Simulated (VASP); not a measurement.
# TiSi (Fm-3m) in VASP: relaxation of cell and atoms with PBE

Aim: the relaxation of cell and atoms of TiSi with PBE.

Everything below comes from runs of VASP 6.6.1. Logs are shortened: lines on timing, memory, paths and dates and some standing lists are left out, and cuts for length are marked.

## (1) The cell of the first run

Symmetry: Fm-3m, No. 225, cubic system. Conventional cell: a = 4.960 Å, b = 4.960 Å, c = 4.960 Å, α = 90.00°, β = 90.00°, γ = 90.00°. Within 3.3 Å of Ti (site symmetry m-3m) lie 6 Si at 2.48 Å. Within 3.3 Å of Si (site symmetry m-3m) lie 6 Ti at 2.48 Å.

## (2) Relaxation of cell and atoms, PBE

INCAR reads:

```
SYSTEM = TiSi
ALGO = Normal ; EDIFF = 1E-7
EDIFFG = -0.02 ; ENCUT = 500
GGA = PE ; GGA_COMPAT = .False.
IBRION = 2 ; ISIF = 3
ISMEAR = 0 ; LASPH = .True.
LCHARG = .False. ; LREAL = .False.
LWAVE = .False. ; NELM = 120
NELMIN = 4 ; NSW = 80
PREC = Accurate ; SIGMA = 0.1
```

KPOINTS reads:

```
k-points
0
Gamma
  6 6 6
  0 0 0
```

POSCAR reads:

```
TiSi
1.0
    0.0000000000      2.4800000000      2.4800000000
    2.4800000000      0.0000000000      2.4800000000
    2.4800000000      2.4800000000      0.0000000000
Ti Si
1 1
Direct
    0.0000000000      0.0000000000      0.0000000000
    0.5000000000      0.5000000000      0.5000000000
```

Potentials or basis: VASP PAW PBE potentials, release 64 (Ti_sv, Si).

Launch:

```bash
cat potpaw_PBE.64/Ti_sv/POTCAR potpaw_PBE.64/Si/POTCAR > POTCAR
mpirun -np 1 vasp_std > vasp.out
```

OUTCAR:

```text
SYSTEM = TiSi
   EDIFF = 1E-7
   EDIFFG = -0.02
   ENCUT = 500
   GGA = PE
   IBRION = 2
   ISIF = 3
   ISMEAR = 0
   LASPH = .True.
   LREAL = .False.
   NELM = 120
   NELMIN = 4
   NSW = 80
   PREC = Accurate

 ion  position               nearest neighbor table
   1  0.000  0.000  0.000-   2 2.48   2 2.48   2 2.48   2 2.48   2 2.48   2 2.48
   2  0.500  0.500  0.500-   1 2.48   1 2.48   1 2.48   1 2.48   1 2.48   1 2.48

  LATTYP: Found a face centered cubic cell.
 ALAT       =     4.9600000000

  Lattice vectors:

 A1 = (   0.0000000000,   2.4800000000,   2.4800000000)
 A2 = (   2.4800000000,   0.0000000000,   2.4800000000)
 A3 = (   2.4800000000,   2.4800000000,   0.0000000000)

Analysis of symmetry for initial positions (statically):
=====================================================================
 Subroutine PRICEL returns:
 Original cell was already a primitive cell.

 Routine SETGRP: Setting up the symmetry group for a
 face centered cubic supercell.

 Subroutine GETGRP returns: Found 48 space group operations
 (whereof 48 operations were pure point group operations)
 out of a pool of 48 trial point group operations.

The static configuration has the point symmetry O_h .

Analysis of symmetry for dynamics (positions and initial velocities):
=====================================================================
 Subroutine PRICEL returns:
 Original cell was already a primitive cell.

 Routine SETGRP: Setting up the symmetry group for a
 face centered cubic supercell.

 Subroutine GETGRP returns: Found 48 space group operations
 (whereof 48 operations were pure point group operations)
 out of a pool of 48 trial point group operations.

The dynamic configuration has the point symmetry O_h .

 Subroutine INISYM returns: Found 48 space group operations
 (whereof 48 operations are pure point group operations),
 and found     1 'primitive' translations

----------------------------------------------------------------------------------------

                                     Primitive cell

  volume of cell :      30.5060

  direct lattice vectors                    reciprocal lattice vectors
     0.000000000  2.480000000  2.480000000    -0.201612903  0.201612903  0.201612903
     2.480000000  0.000000000  2.480000000     0.201612903 -0.201612903  0.201612903
     2.480000000  2.480000000  0.000000000     0.201612903  0.201612903 -0.201612903

  length of vectors
     3.507249635  3.507249635  3.507249635     0.349203792  0.349203792  0.349203792

  position of ions in fractional coordinates (direct lattice)
     0.000000000  0.000000000  0.000000000
     0.500000000  0.500000000  0.500000000

  ion indices of the primitive-cell ions
   primitive index   ion index
                 1           1
                 2           2

----------------------------------------------------------------------------------------

 KPOINTS: k-points

Automatic generation of k-mesh.
 Grid dimensions read from file:
 generate k-points for:    6    6    6

 Generating k-lattice:

  Cartesian coordinates                     Fractional coordinates (reciprocal lattice)
    -0.033602151  0.033602151  0.033602151     0.166666667  0.000000000  0.000000000
     0.033602151 -0.033602151  0.033602151     0.000000000  0.166666667  0.000000000
     0.033602151  0.033602151 -0.033602151     0.000000000  0.000000000  0.166666667

  Length of vectors
     0.058200632  0.058200632  0.058200632

  Shift w.r.t. Gamma in fractional coordinates (k-lattice)
     0.000000000  0.000000000  0.000000000

 Subroutine IBZKPT returns following result:
 ===========================================

 Found     16 irreducible k-points:

 Following reciprocal coordinates:
            Coordinates               Weight
  0.000000  0.000000  0.000000      1.000000
  0.166667  0.000000  0.000000      8.000000
  0.333333  0.000000  0.000000      8.000000
  0.500000  0.000000  0.000000      4.000000
  0.166667  0.166667  0.000000      6.000000
  0.333333  0.166667  0.000000     24.000000
[... 8 lines left out ...]
 -0.333333  0.333333  0.166667     24.000000
 -0.333333  0.500000  0.166667     12.000000
   k-points           NKPTS =     16   k-points in BZ     NKDIM =     16   number of bands    NBANDS=     12
   number of dos      NEDOS =    301   number of ions     NIONS =      2
   total plane-waves  NPLWV =  21952
   dimension x,y,z NGX =    28 NGY =   28 NGZ =   28
   dimension x,y,z NGXF=    56 NGYF=   56 NGZF=   56
   ions per type =               1   1
   NGX,Y,Z   is equivalent  to a cutoff of  13.27, 13.27, 13.27 a.u.
   NGXF,Y,Z  is equivalent  to a cutoff of  26.54, 26.54, 26.54 a.u.
 SYSTEM =  TiSi
   PREC   = accura    normal or accurate (medium, high low for compatibility)
   ISTART =      0    job   : 0-new  1-cont  2-samecut
   ICHARG =      2    charge: 1-file 2-atom 10-const
   ISPIN  =      1    spin polarized calculation?
   LNONCOLLINEAR =      F non collinear calculations
   LSORBIT =      F    spin-orbit coupling
   LASPH  =      T    aspherical Exc in radial PAW
   ENCUT  =  500.0 eV  36.75 Ry    6.06 a.u.   6.39  6.39  6.39*2*pi/ulx,y,z
   NELM   =    120;   NELMIN=  4; NELMDL= -5     # of ELM steps
   EDIFF  = 0.1E-06   stopping-criterion for ELM
   LREAL  =      F    real-space projection
   EDIFFG = -.2E-01   stopping-criterion for IOM
   NSW    =     80    number of steps for IOM
   IBRION =      2    ionic relax: 0-MD 1-quasi-New 2-CG
   NFREE  =      1    steps in history (QN), initial steepest desc. (CG)
   ISIF   =      3    stress and relaxation
   ISYM   =      2    0-nonsym 1-usesym 2-fastsym
   POTIM  = 0.5000    time-step for ionic-motion
   TEBEG  =    0.0;   TEEND  =   0.0 temperature during run
   PSTRESS=    0.0 pullay stress
   NELECT =      16.0000    total number of electrons
   NUPDOWN=      -1.0000    fix difference up-down
   EMIN   =  10.00;   EMAX   =-10.00  energy-range for DOS
   EFERMI =   0.00;   METHOD = LEGACY
   ISMEAR =     0;   SIGMA  =   0.10  broadening in eV -4-tet -1-fermi 0-gaus
   EFERMI_NEDOS =   21; number of points for ismear=-14 and -15
   IALGO  =     38    algorithm
   IMIX   =      4    mixing-type and parameters
     AMIX     =   0.40;   BMIX     =  1.00
     AMIX_MAG =   1.60;   BMIX_MAG =  1.00
  volume/ion in A,a.u.               =      15.25       102.93
  Fermi-wavevector in a.u.,A,eV,Ry     =   1.320241  2.494893 23.715441  1.743036
  Thomas-Fermi vector in A             =   2.450081
   LORBIT       =      0    0 simple, 1 ext, 2 COOP (PROOUT), +10 PAW based schemes
   GGA     = PE    functional components
   LHFCALC =     F    Hartree Fock is set to
   AEXX    =    0.0000 exact exchange contribution
   IVDW    =     0    specifies the selected vdW correction
   LEPSILON=     F    determine dielectric tensor
   LRPA    =     F    only Hartree local field effects (RPA)
 conjugate gradient relaxation of ions
 non-spin polarized calculation
 Gauss-broadening in eV      SIGMA  =   0.10
  energy-cutoff  :      500.00
  volume of cell :       30.51
 maximum number of plane-waves:       786
 NGX is ok and might be reduce to    28
   NGX = 13   NGY = 13   NGZ = 13

--------------------------------------- Ionic step        1  -------------------------------------------

 number of electron      16.0000003 magnetization

 Free energy of the ion-electron system (eV)
  ---------------------------------------------------
  ext. energy  EPLUGINS =         0.00000000
  ---------------------------------------------------
  free energy    TOTEN  =       -14.05581457 eV

  energy without entropy =      -14.05221799  energy(sigma->0) =      -14.05401628

------------------------ aborting loop because EDIFF is reached ----------------------------------------

  FORCE on cell =-STRESS in cart. coord.  units (eV):
  Direction    XX          YY          ZZ          XY          YZ          ZX
  --------------------------------------------------------------------------------------
  -------------------------------------------------------------------------------------
  Total        1.9746721      1.9746721      1.9746721      0.0000000      0.0000000     -0.0000000
  in kB      103.7099767    103.7099767    103.7099767      0.0000000      0.0000000     -0.0000000
  external PRESSURE =     103.7099767 kB  Pullay stress =       0.0000000 kB

 VOLUME and BASIS-vectors are now :
 -----------------------------------------------------------------------------
  energy-cutoff  :      500.00
  volume of cell :       30.51
      direct lattice vectors                 reciprocal lattice vectors
     0.000000000  2.480000000  2.480000000    -0.201612903  0.201612903  0.201612903
     2.480000000  0.000000000  2.480000000     0.201612903 -0.201612903  0.201612903
     2.480000000  2.480000000  0.000000000     0.201612903  0.201612903 -0.201612903

 POSITION                                       TOTAL-FORCE (eV/Angst)
 -----------------------------------------------------------------------------------
      0.00000      0.00000      0.00000        -0.000000      0.000000      0.000000
      2.48000      2.48000      2.48000         0.000000     -0.000000     -0.000000
 -----------------------------------------------------------------------------------
    total drift:                               -0.000000      0.000000      0.000000

  FREE ENERGIE OF THE ION-ELECTRON SYSTEM (eV)
  ---------------------------------------------------
  free  energy   TOTEN  =       -14.0558145688 eV
[... 17 lines left out ...]
 VOLUME and BASIS-vectors are now :
 -----------------------------------------------------------------------------
  energy-cutoff  :      500.00
  volume of cell :       35.08
      direct lattice vectors                 reciprocal lattice vectors
     0.000000000  2.598126645  2.598126645    -0.192446354  0.192446354  0.192446354
     2.598126645  0.000000000  2.598126645     0.192446354 -0.192446354  0.192446354
     2.598126645  2.598126645  0.000000000     0.192446354  0.192446354 -0.192446354

 POSITION                                       TOTAL-FORCE (eV/Angst)
 -----------------------------------------------------------------------------------
      5.19625      2.59813      2.59813         0.000000      0.000000      0.000000
      2.59813      2.59813      2.59813        -0.000000     -0.000000     -0.000000
 -----------------------------------------------------------------------------------
    total drift:                                0.000000      0.000000      0.000000

  FREE ENERGIE OF THE ION-ELECTRON SYSTEM (eV)
  ---------------------------------------------------
  free  energy   TOTEN  =       -14.0883753486 eV

  energy  without entropy=      -14.0832934428  energy(sigma->0) =      -14.08583440

--------------------------------------- Ionic step        3  -------------------------------------------

 number of electron      15.9999996 magnetization

 Free energy of the ion-electron system (eV)
  ---------------------------------------------------
  ext. energy  EPLUGINS =         0.00000000
  ---------------------------------------------------
  free energy    TOTEN  =       -14.13127969 eV

  energy without entropy =      -14.12654928  energy(sigma->0) =      -14.12891448

 E-fermi :   8.2428     XC(G=0): -11.1052

 val. band max:        8.1301273534   @ k =   0.1667   0.1667   0.0000
 cond. band min:       8.2483693118   @ k =   0.3333   0.3333   0.0000
 fundamental gap:      0.1182419584
 Fermi energy:         8.2428181690

 k-point     1 :       0.0000    0.0000    0.0000
  band No.  band energies     occupation
      1     -48.5990      2.00000
      2     -24.8426      2.00000
      3     -24.8426      2.00000
      4     -24.8426      2.00000
      5      -1.9496      2.00000
      6       8.2706      0.69433
      7       8.2706      0.69433
      8       8.2706      0.69430
      9       8.5950      0.00000
     10       8.5950      0.00000
     11      11.5372      0.00000
     12      11.5372      0.00000

 k-point     2 :       0.1667    0.0000    0.0000
  band No.  band energies     occupation
      1     -48.5969      2.00000
      2     -24.8672      2.00000
      3     -24.8458      2.00000
      4     -24.8458      2.00000
      5      -1.4717      2.00000
      6       7.2979      2.00000
      7       7.7659      2.00000
      8       7.7659      2.00000
      9       8.6674      0.00000
     10       8.6674      0.00000
     11      10.9125      0.00000
     12      12.6371      0.00000
[... 221 lines left out ...]
 VOLUME and BASIS-vectors are now :
 -----------------------------------------------------------------------------
  energy-cutoff  :      500.00
  volume of cell :       33.00
      direct lattice vectors                 reciprocal lattice vectors
     0.000000000  2.545849676  2.545849676    -0.196398085  0.196398085  0.196398085
     2.545849676  0.000000000  2.545849676     0.196398085 -0.196398085  0.196398085
     2.545849676  2.545849676  0.000000000     0.196398085  0.196398085 -0.196398085

 POSITION                                       TOTAL-FORCE (eV/Angst)
 -----------------------------------------------------------------------------------
      0.00000      0.00000      0.00000         0.000000      0.000000     -0.000000
      2.54585      2.54585      2.54585        -0.000000     -0.000000      0.000000
 -----------------------------------------------------------------------------------
    total drift:                               -0.000000      0.000000      0.000000

  FREE ENERGIE OF THE ION-ELECTRON SYSTEM (eV)
  ---------------------------------------------------
  free  energy   TOTEN  =       -14.1312796882 eV

  energy  without entropy=      -14.1265492784  energy(sigma->0) =      -14.12891448

 reached required accuracy - stopping structural energy minimisation
```

Wall time 16 s (1 thread of AMD EPYC 9R45 (Zen 5), shared host); peak memory 0.13 GiB.

Results:

| Item | Value |
| --- | --- |
| Free energy | -14.1313 eV |
| Relaxed volume | 16.50 Å³/atom |
| Relaxed cell | a = 3.600 Å, b = 3.600 Å, c = 3.600 Å, α = 60.00°, β = 60.00°, γ = 60.00° |
| Space group after relaxing (to 0.1 Å) | Fm-3m (No. 225) |
| Energy gained by relaxing | 37.7 meV/atom |
| Ionic steps | 3 |
| Pressure after relaxing | 0.0 GPa |
| Band gap on the k mesh | zero (bands 8 and 9 overlap by 0.48 eV) |

The path:
```csv
step,energy change (eV),largest force (eV/Å),pressure (GPa),volume (Å³)
1,0.0000,0.0000,10.37,30.51
2,-0.0326,0.0000,-6.26,35.08
3,-0.0755,0.0000,-0.05,33.00
```

Final structure:
```yaml
crystal:
  lattice:
    - [0.00000, 2.54585, 2.54585]
    - [2.54585, 0.00000, 2.54585]
    - [2.54585, 2.54585, 0.00000]
  atoms:
    - { symbol: Ti, position: [0.00000, 0.00000, 0.00000] }
    - { symbol: Si, position: [0.50000, 0.50000, 0.50000] }
```

Caveat: the k points lie up to 0.36 Å⁻¹ apart in the final cell.

The gap in the log of VASP goes by the Fermi energy; the results here count the filled bands.